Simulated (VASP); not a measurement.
# C in VASP: settings compared

The runs below take C through single point, with LDA, PBE.

Program: VASP 6.6.1. These are calculated values, not measurements. Logs are shortened: lines on timing, memory, paths and dates and some standing lists are left out, and cuts for length are marked.

## Step 1: The cell of the first run

The cell holds a slab with vacuum, 2 atoms: a = 2.467 Å, b = 2.467 Å, c = 20.000 Å, α = 90.00°, β = 90.00°, γ = 60.00°.

## Step 2: Single point, LDA

File INCAR:

```
SYSTEM = C
PREC = Accurate
ENCUT = 520
EDIFF = 1E-6
ISMEAR = 0
SIGMA = 0.05
LREAL = .False.
LASPH = .True.
NELM = 120
ALGO = Normal
ISIF = 2
LWAVE = .False.
LCHARG = .False.
LDIPOL = .True.
IDIPOL = 3
DIPOL = 0.5 0.5 0.500
NBANDS = 11
GGA_COMPAT = .False.
NELMDL = -8
```

File KPOINTS:

```
regular mesh
0
Gamma
  15 15 1
  0 0 0
```

File POSCAR:

```
C
1.0
    2.4665238350      0.0000000000      0.0000000000
    1.2332619170      2.1360723000      0.0000000000
    0.0000000000      0.0000000000     20.0000001260
C
2
Direct
    0.0000000000      0.0000000000      0.4999999984
    0.6666666667      0.6666666667      0.5000000016
```

Potentials or basis: VASP PAW LDA potentials, release 64 (C).

The run is started by

```
$ cat potpaw_LDA.64/C/POTCAR > POTCAR
$ mpirun -np 1 vasp_std > vasp.out
```

OUTCAR:

```text
SYSTEM = C
   PREC = Accurate
   ENCUT = 520
   EDIFF = 1E-6
   ISMEAR = 0
   LREAL = .False.
   LASPH = .True.
   NELM = 120
   ISIF = 2
   NELMDL = -8

 ion  position               nearest neighbor table
   1  0.000  0.000  0.500-   2 1.42   2 1.42   2 1.42
   2  0.667  0.667  0.500-   1 1.42   1 1.42   1 1.42

  LATTYP: Found a hexagonal cell.
 ALAT       =     2.4665238346
 C/A-ratio  =     8.1085776854

  Lattice vectors:

 A1 = (  -1.2332619170,  -2.1360723000,   0.0000000000)
 A2 = (   2.4665238350,   0.0000000000,   0.0000000000)
 A3 = (   0.0000000000,   0.0000000000,  20.0000001260)

Analysis of symmetry for initial positions (statically):
=====================================================================
 Subroutine PRICEL returns:
 Original cell was already a primitive cell.

 Routine SETGRP: Setting up the symmetry group for a
 hexagonal supercell.

 Subroutine GETGRP returns: Found 24 space group operations
 (whereof 12 operations were pure point group operations)
 out of a pool of 24 trial point group operations.

The static configuration has the point symmetry D_3h.
 The point group associated with its full space group is D_6h.

Analysis of symmetry for dynamics (positions and initial velocities):
=====================================================================
 Subroutine PRICEL returns:
 Original cell was already a primitive cell.

 Routine SETGRP: Setting up the symmetry group for a
 hexagonal supercell.

 Subroutine GETGRP returns: Found 24 space group operations
 (whereof 12 operations were pure point group operations)
 out of a pool of 24 trial point group operations.

The dynamic configuration has the point symmetry D_3h.
 The point group associated with its full space group is D_6h.

 Subroutine INISYM returns: Found 24 space group operations
 (whereof 12 operations are pure point group operations),
 and found     1 'primitive' translations

----------------------------------------------------------------------------------------

                                     Primitive cell

  volume of cell :     105.3735

  direct lattice vectors                    reciprocal lattice vectors
     2.466523835  0.000000000  0.000000000     0.405428882 -0.234074474  0.000000000
     1.233261917  2.136072300  0.000000000     0.000000000  0.468148948  0.000000000
     0.000000000  0.000000000 20.000000126     0.000000000  0.000000000  0.050000000

  length of vectors
     2.466523835  2.466523835 20.000000126     0.468148948  0.468148948  0.050000000

  position of ions in fractional coordinates (direct lattice)
     0.000000000  0.000000000  0.499999998
     0.666666667  0.666666667  0.500000002

  ion indices of the primitive-cell ions
   primitive index   ion index
                 1           1
                 2           2

----------------------------------------------------------------------------------------

 KPOINTS: regular mesh

Automatic generation of k-mesh.
 Grid dimensions read from file:
 generate k-points for:   15   15    1

 Generating k-lattice:

  Cartesian coordinates                     Fractional coordinates (reciprocal lattice)
     0.027028592 -0.015604965  0.000000000     0.066666667  0.000000000  0.000000000
     0.000000000  0.031209930  0.000000000     0.000000000  0.066666667  0.000000000
     0.000000000  0.000000000  0.050000000     0.000000000  0.000000000  1.000000000

  Length of vectors
     0.031209930  0.031209930  0.050000000

  Shift w.r.t. Gamma in fractional coordinates (k-lattice)
     0.000000000  0.000000000  0.000000000

 Subroutine IBZKPT returns following result:
 ===========================================

 Found     27 irreducible k-points:

 Following reciprocal coordinates:
            Coordinates               Weight
  0.000000  0.000000  0.000000      1.000000
  0.066667  0.000000  0.000000      6.000000
  0.133333  0.000000  0.000000      6.000000
  0.200000  0.000000  0.000000      6.000000
  0.266667  0.000000  0.000000      6.000000
  0.333333  0.000000  0.000000      6.000000
[... 16 lines left out ...]
 -0.466667  0.200000  0.000000     12.000000
 -0.400000  0.200000  0.000000      6.000000
 [... further k-points ...]
   k-points           NKPTS =     27   k-points in BZ     NKDIM =     27   number of bands    NBANDS=     11
   number of dos      NEDOS =    301   number of ions     NIONS =      2
   total plane-waves  NPLWV =  48600
   dimension x,y,z NGX =    18 NGY =   18 NGZ =  150
   dimension x,y,z NGXF=    36 NGYF=   36 NGZF=  300
   ions per type =               2
   NGX,Y,Z   is equivalent  to a cutoff of  12.13, 12.13, 12.47 a.u.
   NGXF,Y,Z  is equivalent  to a cutoff of  24.26, 24.26, 24.94 a.u.
 SYSTEM =  C
   PREC   = accura    normal or accurate (medium, high low for compatibility)
   ISTART =      0    job   : 0-new  1-cont  2-samecut
   ICHARG =      2    charge: 1-file 2-atom 10-const
   ISPIN  =      1    spin polarized calculation?
   LNONCOLLINEAR =      F non collinear calculations
   LSORBIT =      F    spin-orbit coupling
   LASPH  =      T    aspherical Exc in radial PAW
   ENCUT  =  520.0 eV  38.22 Ry    6.18 a.u.   4.59  4.59 37.19*2*pi/ulx,y,z
   NELM   =    120;   NELMIN=  2; NELMDL= -8     # of ELM steps
   EDIFF  = 0.1E-05   stopping-criterion for ELM
   LREAL  =      F    real-space projection
   EDIFFG = 0.1E-04   stopping-criterion for IOM
   NSW    =      0    number of steps for IOM
   IBRION =     -1    ionic relax: 0-MD 1-quasi-New 2-CG
   NFREE  =      0    steps in history (QN), initial steepest desc. (CG)
   ISIF   =      2    stress and relaxation
   ISYM   =      2    0-nonsym 1-usesym 2-fastsym
   POTIM  = 0.5000    time-step for ionic-motion
   TEBEG  =    0.0;   TEEND  =   0.0 temperature during run
   PSTRESS=    0.0 pullay stress
   NELECT =       8.0000    total number of electrons
   NUPDOWN=      -1.0000    fix difference up-down
   EMIN   =  10.00;   EMAX   =-10.00  energy-range for DOS
   EFERMI =   0.00;   METHOD = LEGACY
   ISMEAR =     0;   SIGMA  =   0.05  broadening in eV -4-tet -1-fermi 0-gaus
   EFERMI_NEDOS =   21; number of points for ismear=-14 and -15
   IALGO  =     38    algorithm
   IMIX   =      4    mixing-type and parameters
     AMIX     =   0.40;   BMIX     =  1.00
     AMIX_MAG =   1.60;   BMIX_MAG =  1.00
  volume/ion in A,a.u.               =      52.69       355.55
  Fermi-wavevector in a.u.,A,eV,Ry     =   0.693204  1.309966  6.538032  0.480532
  Thomas-Fermi vector in A             =   1.775352
   LORBIT       =      0    0 simple, 1 ext, 2 COOP (PROOUT), +10 PAW based schemes
   GGA     = CA    functional components
   LHFCALC =     F    Hartree Fock is set to
   AEXX    =    0.0000 exact exchange contribution
   IVDW    =     0    specifies the selected vdW correction
   LEPSILON=     F    determine dielectric tensor
   LRPA    =     F    only Hartree local field effects (RPA)
 non-spin polarized calculation
 Gauss-broadening in eV      SIGMA  =   0.05
  energy-cutoff  :      520.00
  volume of cell :      105.37
 maximum number of plane-waves:      2880
   NGX =  9   NGY =  9   NGZ = 75

 dipolmoment           0.000000      0.000000      0.000000 electrons x Angstroem

 number of electron       7.9999996 magnetization

 dipolmoment           0.000000      0.000000     -0.000000 electrons x Angstroem

 Free energy of the ion-electron system (eV)
  ---------------------------------------------------
  ext. energy  EPLUGINS =         0.00000000
  ---------------------------------------------------
  free energy    TOTEN  =       -20.16484788 eV

  energy without entropy =      -20.16434638  energy(sigma->0) =      -20.16459713

 E-fermi :  -3.0162     XC(G=0):  -2.2185

 val. band max:       -3.0162062614   @ k =  -0.3333   0.3333   0.0000
 cond. band min:      -3.0162059510   @ k =  -0.3333   0.3333   0.0000
 fundamental gap:      0.0000003104
 Fermi energy:        -3.0162061063

 k-point     1 :       0.0000    0.0000    0.0000
  band No.  band energies     occupation
      1     -22.3099      2.00000
      2     -10.6512      2.00000
      3      -6.0547      2.00000
      4      -6.0547      2.00000
      5       0.3944      0.00000
      6       1.3525      0.00000
      7       1.6795      0.00000
      8       2.6011      0.00000
      9       3.0045      0.00000
     10       5.2348      0.00000
     11       5.3085      0.00000

 k-point     2 :       0.0667    0.0000    0.0000
  band No.  band energies     occupation
      1     -22.2056      2.00000
      2     -10.5255      2.00000
      3      -6.4677      2.00000
      4      -6.2761      2.00000
      5       0.5358      0.00000
      6       1.4963      0.00000
      7       1.8256      0.00000
      8       2.7455      0.00000
      9       3.1487      0.00000
     10       5.2689      0.00000
     11       5.4700      0.00000

 k-point     3 :       0.1333    0.0000    0.0000
  band No.  band energies     occupation
      1     -21.8933      2.00000
      2     -10.1506      2.00000
      3      -7.5691      2.00000
      4      -6.8372      2.00000
      5       0.9600      0.00000
      6       1.9272      0.00000
      7       2.2638      0.00000
      8       3.1782      0.00000
      9       3.5815      0.00000
     10       5.2541      0.00000
     11       5.3030      0.00000
[... 267 lines left out ...]
 k-point    23 :      -0.4667    0.2000    0.0000
  band No.  band energies     occupation
      1     -17.4092      2.00000
      2     -14.5141      2.00000
      3     -11.6925      2.00000
      4      -5.1658      2.00000
      5      -0.9988      0.00000
      6       7.2162      0.00000
      7       7.7234      0.00000
      8       7.8561      0.00000
      9       8.8353      0.00000
     10       9.1898      0.00000
     11      10.0566      0.00000

 k-point    24 :      -0.4000    0.2000    0.0000
  band No.  band energies     occupation
      1     -16.4506      2.00000
      2     -15.5823      2.00000
      3     -11.8213      2.00000
      4      -4.5120      2.00000
      5      -1.7393      0.00000
      6       7.7823      0.00000
      7       8.1375      0.00000
      8       8.9444      0.00000
      9       9.1157      0.00000
     10      10.4067      0.00000
     11      10.8632      0.00000

 [... further k-points ...]

------------------------ aborting loop because EDIFF is reached ----------------------------------------

 vacuum level on the upper side and lower side of the slab       (xc-potential included)        -0.138        -0.138

  FORCE on cell =-STRESS in cart. coord.  units (eV):
  Direction    XX          YY          ZZ          XY          YZ          ZX
  --------------------------------------------------------------------------------------
  -------------------------------------------------------------------------------------
  Total       -1.0840989     -1.0840989     -0.0135612      0.0000000      0.0000000      0.0000000
  in kB      -16.4834541    -16.4834541     -0.2061951      0.0000000      0.0000000      0.0000000
  external PRESSURE =     -11.0577011 kB  Pullay stress =       0.0000000 kB

 VOLUME and BASIS-vectors are now :
 -----------------------------------------------------------------------------
  energy-cutoff  :      520.00
  volume of cell :      105.37
      direct lattice vectors                 reciprocal lattice vectors
     2.466523835  0.000000000  0.000000000     0.405428882 -0.234074474  0.000000000
     1.233261917  2.136072300  0.000000000     0.000000000  0.468148948  0.000000000
     0.000000000  0.000000000 20.000000126     0.000000000  0.000000000  0.050000000

 POSITION                                       TOTAL-FORCE (eV/Angst)
 -----------------------------------------------------------------------------------
      0.00000      0.00000     10.00000        -0.000000      0.000000      0.000000
      2.46652      1.42405     10.00000         0.000000     -0.000000      0.000000
 -----------------------------------------------------------------------------------
    total drift:                               -0.000000     -0.000000     -0.000028

  FREE ENERGIE OF THE ION-ELECTRON SYSTEM (eV)
  ---------------------------------------------------
  free  energy   TOTEN  =       -20.1648478782 eV

  energy  without entropy=      -20.1643463763  energy(sigma->0) =      -20.16459713

 vacuum level on the upper side and lower side of the slab         1.448         1.448
```

Run time: 43 s. Hardware: 1 thread of Intel Xeon 8481C, shared host; peak memory 0.17 GiB.

Results:

```yaml
Free_energy: -20.1648 eV
Band_gap_on_the_k_mesh: zero (filled and empty bands touch)
```

## Step 3: Single point, PBE

File INCAR:

```
  ALGO = Normal
  DIPOL = 0.5 0.5 0.500
  EDIFF = 1E-6
  ENCUT = 520
  GGA = PE
  GGA_COMPAT = F
  IDIPOL = 3
  ISIF = 2
  ISMEAR = 0
  LASPH = T
  LCHARG = F
  LDIPOL = T
  LREAL = F
  LWAVE = F
  NBANDS = 11
  NELM = 120
  NELMDL = -8
  PREC = Accurate
  SIGMA = 0.05
```

File KPOINTS:

```
k-points
0
Gamma
  15 15 1
```

POSCAR is that of step 2.

Potentials or basis: VASP PAW PBE potentials, release 64 (C).

The run is started by

```
$ cat potpaw_PBE.64/C/POTCAR > POTCAR
$ mpirun -np 1 vasp_std > vasp.out
```

It took 37 s on 1 thread of Intel Xeon 8481C, shared host; peak memory 0.2 GiB.

The run converged. Its results:

* Free energy: -18.4486 eV
* Band gap on the k mesh: zero (filled and empty bands touch)

Levels at points of the mesh, in eV from the Fermi level:
```tsv
k point	band 1	band 2	band 3	band 4	band 5	band 6	band 7	band 8	band 9
(0.00, 0.00, 0.00)	-19.52	-7.61	-3.05	-3.05	3.26	4.06	4.41	5.33	5.77
```

## Step 4: Single point, PBE

This run uses another cell than the first one.

File INCAR:

```
PREC = Accurate
ENCUT = 520
EDIFF = 1E-6
ISMEAR = 0
SIGMA = 0.05
LREAL = F
LASPH = T
NELM = 120
ALGO = Normal
ISIF = 2
LWAVE = F
LCHARG = F
LDIPOL = T
IDIPOL = 3
DIPOL = 0.5 0.5 0.420
GGA = PE
NBANDS = 11
GGA_COMPAT = F
NELMDL = -8
```

File KPOINTS:

```
Automatic mesh
0
Gamma
  15 15 1
```

File POSCAR:

```
C
1.0
    2.4665238346      0.0000000000      0.0000000000
    1.2332619173      2.1360722998      0.0000000000
    0.0000000000      0.0000000000     23.8356666764
C
2
Direct
    0.0000000000      0.0000000000      0.4202875230
    0.6666666667      0.6666666667      0.4202875256
```

The run is started by

```
$ cat potpaw_PBE.64/C/POTCAR > POTCAR
$ mpirun -np 1 vasp_std > vasp.out
```

Run time: 44 s. Hardware: 1 thread of Intel Xeon 8481C, shared host; peak memory 0.23 GiB.

The run converged. Its results:

```yaml
Free_energy: -18.4486 eV
Band_gap_on_the_k_mesh: zero (filled and empty bands touch)
```

Levels at points of the mesh, in eV from the Fermi level:
| k point | band 2 | band 3 | band 4 | band 5 | band 6 | band 7 |
| --- | --- | --- | --- | --- | --- | --- |
| (0.00, 0.00, 0.00) | -7.61 | -3.05 | -3.05 | 3.26 | 4.04 | 4.33 |

## Step 5: The runs side by side

| level | potentials or basis | cell | gap on the mesh (eV) |
| --- | --- | --- | --- |
| LDA | VASP PAW LDA potentials, release 64 (C) | a = 2.467, b = 2.467, c = 20.000 Å, angles 90.0, 90.0, 60.0°, 2 atoms | none |
| PBE | VASP PAW PBE potentials, release 64 (C) | a = 2.467, b = 2.467, c = 20.000 Å, angles 90.0, 90.0, 60.0°, 2 atoms | none |
| PBE | VASP PAW PBE potentials, release 64 (C) | a = 2.467, b = 2.467, c = 23.836 Å, angles 90.0, 90.0, 60.0°, 2 atoms | none |

Alike in all rows: task single point; no spin polarisation; k mesh 15 × 15 × 1; cutoff (eV) 520; smearing gaussian 0.05 eV.

Absolute energies hang on the potentials; compare differences alone.
